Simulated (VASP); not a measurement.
# Fe (P6_3/mmc) in VASP: notebook

Fe is run at these levels: PBEsol; tasks: single point.

All numbers are computed with VASP 6.6.1; they aren't measurements. Logs are shortened: lines on timing, memory, paths and dates and some standing lists are left out, and cuts for length are marked.

**1. The cell of the first run**

The structure is hexagonal, space group P6_3/mmc (No. 194). Conventional cell: a = 2.410 Å, b = 2.410 Å, c = 3.842 Å, α = 90.00°, β = 90.00°, γ = 120.00°. Fe (site symmetry -6m2) has 12 Fe at 2.37 to 2.41 Å within 3.1 Å.

This isn't the form of Fe at room conditions, which is bcc.

**2. Single point, PBEsol (equal xx and yy strain of -1 %)**

INCAR reads:

```
  PREC = Accurate
  ENCUT = 600
  EDIFF = 1E-6
  ISMEAR = -1
  SIGMA = 0.08
  LREAL = F
  LASPH = T
  NELM = 120
  ALGO = Normal
  ISIF = 2
  LWAVE = F
  LCHARG = F
  GGA = PS
  NBANDS = 15
  GGA_COMPAT = F
```

KPOINTS reads:

```
regular mesh
0
Gamma
  17 17 10
```

POSCAR reads:

```
Fe
1.0
    2.4098160095      0.0000000000      0.0000000000
   -1.2049080047      2.0869618826      0.0000000000
    0.0000000000      0.0000000000      3.8419344700
Fe
2
Direct
    0.3333333333      0.6666666667      0.2500000000
    0.6666666667      0.3333333333      0.7500000000
```

Potentials or basis: VASP PAW PBE potentials, release 64 (Fe).

Started as:

```console
$ cat potpaw_PBE.64/Fe/POTCAR > POTCAR
$ mpirun -np 1 vasp_std > vasp.out
```

OUTCAR:

```text
PREC = Accurate
   ENCUT = 600
   EDIFF = 1E-6
   ISMEAR = -1
   LREAL = F
   LASPH = T
   NELM = 120
   ISIF = 2
   GGA = PS

 ion  position               nearest neighbor table
   1  0.333  0.667  0.250-   2 2.37   2 2.37   2 2.37   2 2.37   2 2.37   2 2.37
   2  0.667  0.333  0.750-   1 2.37   1 2.37   1 2.37   1 2.37   1 2.37   1 2.37

  LATTYP: Found a hexagonal cell.
 ALAT       =     2.4098160095
 C/A-ratio  =     1.5942853956

  Lattice vectors:

 A1 = (   2.4098160095,   0.0000000000,   0.0000000000)
 A2 = (  -1.2049080047,   2.0869618826,   0.0000000000)
 A3 = (   0.0000000000,   0.0000000000,   3.8419344700)

Analysis of symmetry for initial positions (statically):
=====================================================================
 Subroutine PRICEL returns:
 Original cell was already a primitive cell.

 Routine SETGRP: Setting up the symmetry group for a
 hexagonal supercell.

 Subroutine GETGRP returns: Found 24 space group operations
 (whereof 12 operations were pure point group operations)
 out of a pool of 24 trial point group operations.

The static configuration has the point symmetry D_3d.
 The point group associated with its full space group is D_6h.

Analysis of symmetry for dynamics (positions and initial velocities):
=====================================================================
 Subroutine PRICEL returns:
 Original cell was already a primitive cell.

 Routine SETGRP: Setting up the symmetry group for a
 hexagonal supercell.

 Subroutine GETGRP returns: Found 24 space group operations
 (whereof 12 operations were pure point group operations)
 out of a pool of 24 trial point group operations.

The dynamic configuration has the point symmetry D_3d.
 The point group associated with its full space group is D_6h.

 Subroutine INISYM returns: Found 24 space group operations
 (whereof 12 operations are pure point group operations),
 and found     1 'primitive' translations

----------------------------------------------------------------------------------------

                                     Primitive cell

  volume of cell :      19.3218

  direct lattice vectors                    reciprocal lattice vectors
     2.409816010  0.000000000  0.000000000     0.414969440  0.239582718  0.000000000
    -1.204908005  2.086961883  0.000000000     0.000000000  0.479165436  0.000000000
     0.000000000  0.000000000  3.841934470     0.000000000  0.000000000  0.260285543

  length of vectors
     2.409816010  2.409816009  3.841934470     0.479165436  0.479165436  0.260285543

  position of ions in fractional coordinates (direct lattice)
     0.333333333  0.666666667  0.250000000
     0.666666667  0.333333333  0.750000000

  ion indices of the primitive-cell ions
   primitive index   ion index
                 1           1
                 2           2

----------------------------------------------------------------------------------------

 KPOINTS: regular mesh

Automatic generation of k-mesh.
 Grid dimensions read from file:
 generate k-points for:   17   17   10

 Generating k-lattice:

  Cartesian coordinates                     Fractional coordinates (reciprocal lattice)
     0.024409967  0.014093101  0.000000000     0.058823529  0.000000000  0.000000000
     0.000000000  0.028186202  0.000000000     0.000000000  0.058823529  0.000000000
     0.000000000  0.000000000  0.026028554     0.000000000  0.000000000  0.100000000

  Length of vectors
     0.028186202  0.028186202  0.026028554

  Shift w.r.t. Gamma in fractional coordinates (k-lattice)
     0.000000000  0.000000000  0.000000000

 Subroutine IBZKPT returns following result:
 ===========================================

 Found    198 irreducible k-points:

 Following reciprocal coordinates:
            Coordinates               Weight
  0.000000  0.000000  0.000000      1.000000
  0.058824  0.000000  0.000000      6.000000
  0.117647  0.000000  0.000000      6.000000
  0.176471  0.000000  0.000000      6.000000
  0.235294  0.000000  0.000000      6.000000
  0.294118  0.000000  0.000000      6.000000
[... 16 lines left out ...]
  0.411765  0.117647  0.000000     12.000000
  0.176471  0.176471  0.000000      6.000000
 [... further k-points ...]
   k-points           NKPTS =    198   k-points in BZ     NKDIM =    198   number of bands    NBANDS=     15
   number of dos      NEDOS =    301   number of ions     NIONS =      2
   total plane-waves  NPLWV =  12800
   dimension x,y,z NGX =    20 NGY =   20 NGZ =   32
   dimension x,y,z NGXF=    40 NGYF=   40 NGZF=   64
   ions per type =               2
   NGX,Y,Z   is equivalent  to a cutoff of  13.80, 13.80, 13.85 a.u.
   NGXF,Y,Z  is equivalent  to a cutoff of  27.59, 27.59, 27.69 a.u.
 SYSTEM =  unknown system
   PREC   = accura    normal or accurate (medium, high low for compatibility)
   ISTART =      0    job   : 0-new  1-cont  2-samecut
   ICHARG =      2    charge: 1-file 2-atom 10-const
   ISPIN  =      1    spin polarized calculation?
   LNONCOLLINEAR =      F non collinear calculations
   LSORBIT =      F    spin-orbit coupling
   LASPH  =      T    aspherical Exc in radial PAW
   ENCUT  =  600.0 eV  44.10 Ry    6.64 a.u.   4.81  4.81  7.67*2*pi/ulx,y,z
   NELM   =    120;   NELMIN=  2; NELMDL= -5     # of ELM steps
   EDIFF  = 0.1E-05   stopping-criterion for ELM
   LREAL  =      F    real-space projection
   EDIFFG = 0.1E-04   stopping-criterion for IOM
   NSW    =      0    number of steps for IOM
   IBRION =     -1    ionic relax: 0-MD 1-quasi-New 2-CG
   NFREE  =      0    steps in history (QN), initial steepest desc. (CG)
   ISIF   =      2    stress and relaxation
   ISYM   =      2    0-nonsym 1-usesym 2-fastsym
   POTIM  = 0.5000    time-step for ionic-motion
   TEBEG  =    0.0;   TEEND  =   0.0 temperature during run
   PSTRESS=    0.0 pullay stress
   NELECT =      16.0000    total number of electrons
   NUPDOWN=      -1.0000    fix difference up-down
   EMIN   =  10.00;   EMAX   =-10.00  energy-range for DOS
   EFERMI =   0.00;   METHOD = LEGACY
   ISMEAR =    -1;   SIGMA  =   0.08  broadening in eV -4-tet -1-fermi 0-gaus
   EFERMI_NEDOS =   21; number of points for ismear=-14 and -15
   IALGO  =     38    algorithm
   IMIX   =      4    mixing-type and parameters
     AMIX     =   0.40;   BMIX     =  1.00
     AMIX_MAG =   1.60;   BMIX_MAG =  1.00
  volume/ion in A,a.u.               =       9.66        65.20
  Fermi-wavevector in a.u.,A,eV,Ry     =   1.537324  2.905121 32.155529  2.363365
  Thomas-Fermi vector in A             =   2.643849
   LORBIT       =      0    0 simple, 1 ext, 2 COOP (PROOUT), +10 PAW based schemes
   GGA     = PS    functional components
   LHFCALC =     F    Hartree Fock is set to
   AEXX    =    0.0000 exact exchange contribution
   IVDW    =     0    specifies the selected vdW correction
   LEPSILON=     F    determine dielectric tensor
   LRPA    =     F    only Hartree local field effects (RPA)
 non-spin polarized calculation
  energy-cutoff  :      600.00
  volume of cell :       19.32
 maximum number of plane-waves:       660
 NGX is ok and might be reduce to    20

 number of electron      15.9999995 magnetization

 Free energy of the ion-electron system (eV)
  ---------------------------------------------------
  ext. energy  EPLUGINS =         0.00000000
  ---------------------------------------------------
  free energy    TOTEN  =       -17.88942223 eV

  energy without entropy =      -17.83733387  energy(sigma->0) =      -17.86337805

 E-fermi :   7.3665     XC(G=0): -14.2678

 val. band max:        7.3639340769   @ k =   0.1765   0.0588   0.3000
 cond. band min:       7.3692477160   @ k =   0.2941   0.1176   0.2000
 fundamental gap:      0.0053136391
 Fermi energy:         7.3664860153

 k-point     1 :       0.0000    0.0000    0.0000
  band No.  band energies     occupation
      1      -1.9078      2.00000
      2       2.0740      2.00000
      3       5.5760      2.00000
      4       5.5760      2.00000
      5       5.6520      2.00000
      6       6.0701      2.00000
      7       6.0701      2.00000
      8       6.4960      1.99996
      9       6.4960      1.99996
     10       7.7805      0.01124
     11       8.1388      0.00013
     12       8.1388      0.00013
     13      16.5460      0.00000
     14      29.7984      0.00000
     15      33.5729      0.00000

 k-point     2 :       0.0588    0.0000    0.0000
  band No.  band energies     occupation
      1      -1.7722      2.00000
      2       2.1650      2.00000
      3       5.3632      2.00000
      4       5.6551      2.00000
      5       5.8342      2.00000
      6       6.0287      2.00000
      7       6.1399      2.00000
      8       6.3905      1.99999
      9       6.4411      1.99998
     10       6.9700      1.98602
     11       8.1651      0.00009
     12       9.1255      0.00000
     13      16.5507      0.00000
     14      29.3394      0.00000
     15      32.1744      0.00000

 k-point     3 :       0.1176    0.0000    0.0000
  band No.  band energies     occupation
      1      -1.3743      2.00000
      2       2.4162      2.00000
      3       5.0702      2.00000
      4       5.7927      2.00000
      5       5.8822      2.00000
      6       5.8863      2.00000
      7       6.0979      2.00000
      8       6.2939      2.00000
      9       6.3425      1.99999
     10       6.5344      1.99994
     11       8.2304      0.00004
     12      10.3752      0.00000
     13      16.5691      0.00000
     14      27.6333      0.00000
     15      30.9387      0.00000
[... 343 lines left out ...]
 k-point    23 :       0.4118    0.1176    0.0000
  band No.  band energies     occupation
      1       2.7179      2.00000
      2       2.8780      2.00000
      3       2.9294      2.00000
      4       4.8197      2.00000
      5       5.2021      2.00000
      6       5.6250      2.00000
      7       6.2102      2.00000
      8       8.1966      0.00006
      9       8.3374      0.00001
     10       8.4239      0.00000
     11      10.5313      0.00000
     12      13.1924      0.00000
     13      19.3361      0.00000
     14      20.0299      0.00000
     15      21.1430      0.00000

 k-point    24 :       0.1765    0.1765    0.0000
  band No.  band energies     occupation
      1       1.2259      2.00000
      2       3.4591      2.00000
      3       3.7576      2.00000
      4       3.9679      2.00000
      5       5.3346      2.00000
      6       5.7045      2.00000
      7       6.1732      2.00000
      8       6.8128      1.99803
      9       7.5060      0.29774
     10       8.0729      0.00029
     11       8.3483      0.00001
     12      14.9783      0.00000
     13      16.9590      0.00000
     14      21.4001      0.00000
     15      22.2333      0.00000

 [... further k-points ...]

------------------------ aborting loop because EDIFF is reached ----------------------------------------

  FORCE on cell =-STRESS in cart. coord.  units (eV):
  Direction    XX          YY          ZZ          XY          YZ          ZX
  --------------------------------------------------------------------------------------
  -------------------------------------------------------------------------------------
  Total        0.7502100      0.7502100      0.2629385      0.0000000      0.0000000      0.0000000
  in kB       62.2078369     62.2078369     21.8030065      0.0000000      0.0000000      0.0000000
  external PRESSURE =      48.7395601 kB  Pullay stress =       0.0000000 kB

 VOLUME and BASIS-vectors are now :
 -----------------------------------------------------------------------------
  energy-cutoff  :      600.00
  volume of cell :       19.32
      direct lattice vectors                 reciprocal lattice vectors
     2.409816010  0.000000000  0.000000000     0.414969440  0.239582718  0.000000000
    -1.204908005  2.086961883  0.000000000     0.000000000  0.479165436  0.000000000
     0.000000000  0.000000000  3.841934470     0.000000000  0.000000000  0.260285543

 POSITION                                       TOTAL-FORCE (eV/Angst)
 -----------------------------------------------------------------------------------
     -0.00000      1.39131      0.96048         0.000000      0.000000      0.000000
      1.20491      0.69565      2.88145        -0.000000     -0.000000      0.000000
 -----------------------------------------------------------------------------------
    total drift:                                0.000000      0.000000     -0.000000

  FREE ENERGIE OF THE ION-ELECTRON SYSTEM (eV)
  ---------------------------------------------------
  free  energy   TOTEN  =       -17.8894222299 eV

  energy  without entropy=      -17.8373338673  energy(sigma->0) =      -17.86337805
```

It took 45 s on 1 thread of Intel Xeon 8481C, shared host; peak memory 0.18 GiB.

What came out:

```yaml
Free_energy: -17.8894 eV
Pressure: 4.9 GPa
Band_gap_on_the_k_mesh: zero (bands 8 and 9 overlap by 2.01 eV)
```

Stress tensor (GPa, compression positive):
```
6.22 0.00 0.00
0.00 6.22 0.00
0.00 0.00 2.18
```

Levels at points of the mesh, in eV from the Fermi level:
| k point | band 6 | band 7 | band 8 | band 9 | band 10 | band 11 |
| --- | --- | --- | --- | --- | --- | --- |
| (0.00, 0.00, 0.00) | -1.30 | -1.30 | -0.87 | -0.87 | 0.41 | 0.77 |
| (0.00, 0.00, 0.50) | -1.90 | -1.90 | -1.90 | 0.35 | 0.35 | 0.35 |

Caveat: the cell differs from its parent crystal (equal xx and yy strain of -1 %); the cell stands under pressure; the PAW data sets were made with another functional, which shifts forces and pressure a little; the run has no spin polarisation. Spin polarisation is off, so any magnetic state and its effect on volume and gap are missing.

**3. Single point, PBEsol (equal xx and yy strain of +2 %)**

INCAR reads:

```
SYSTEM = Fe
ALGO = Normal ; EDIFF = 1E-6
ENCUT = 600 ; GGA = PS
GGA_COMPAT = .FALSE. ; ISIF = 2
ISMEAR = -1 ; LASPH = .TRUE.
LCHARG = .FALSE. ; LREAL = .FALSE.
LWAVE = .FALSE. ; NBANDS = 15
NELM = 120 ; PREC = Accurate
SIGMA = 0.08
```

KPOINTS reads:

```
k-points
0
G
  17 17 10
  0 0 0
```

POSCAR reads:

```
Fe
1.0
    2.4828407370      0.0000000000      0.0000000000
   -1.2414203685      2.1502031518      0.0000000000
    0.0000000000      0.0000000000      3.8419344700
Fe
2
Direct
    0.3333333333      0.6666666667      0.2500000000
    0.6666666667      0.3333333333      0.7500000000
```

Potentials or basis: VASP PAW PBE potentials, release 64 (Fe).

Started as:

```console
$ cat potpaw_PBE.64/Fe/POTCAR > POTCAR
$ mpirun -np 1 vasp_std > vasp.out
```

Run time: 46 s. Hardware: 1 thread of Intel Xeon 8481C, shared host; peak memory 0.18 GiB.

It converged, with:

```yaml
Free_energy: -17.8499 eV
Pressure: -12.8 GPa
Band_gap_on_the_k_mesh: zero (bands 8 and 9 overlap by 1.76 eV)
```

Stress tensor (GPa, compression positive):
```
-15.58   0.00   0.00
  0.00 -15.58   0.00
  0.00   0.00  -7.12
```

Levels at points of the mesh, in eV from the Fermi level:
```csv
k point,band 4,band 5,band 6,band 7,band 8,band 9,band 10,band 11,band 12,band 13
"(0.00, 0.00, 0.00)",-1.66,-1.38,-1.16,-1.16,-0.94,-0.94,0.71,0.71,0.78,8.99
"(0.00, 0.00, 0.50)",-1.98,-1.82,-1.82,-1.82,-1.82,0.33,0.33,0.33,0.33,17.58
```

Caveat: the cell differs from its parent crystal (equal xx and yy strain of +2 %); the stress differs along the axes, from -16 to -7 GPa; the PAW data sets were made with another functional, which shifts forces and pressure a little; the run has no spin polarisation.

The gap in the log of VASP goes by the Fermi energy; the results here count the filled bands.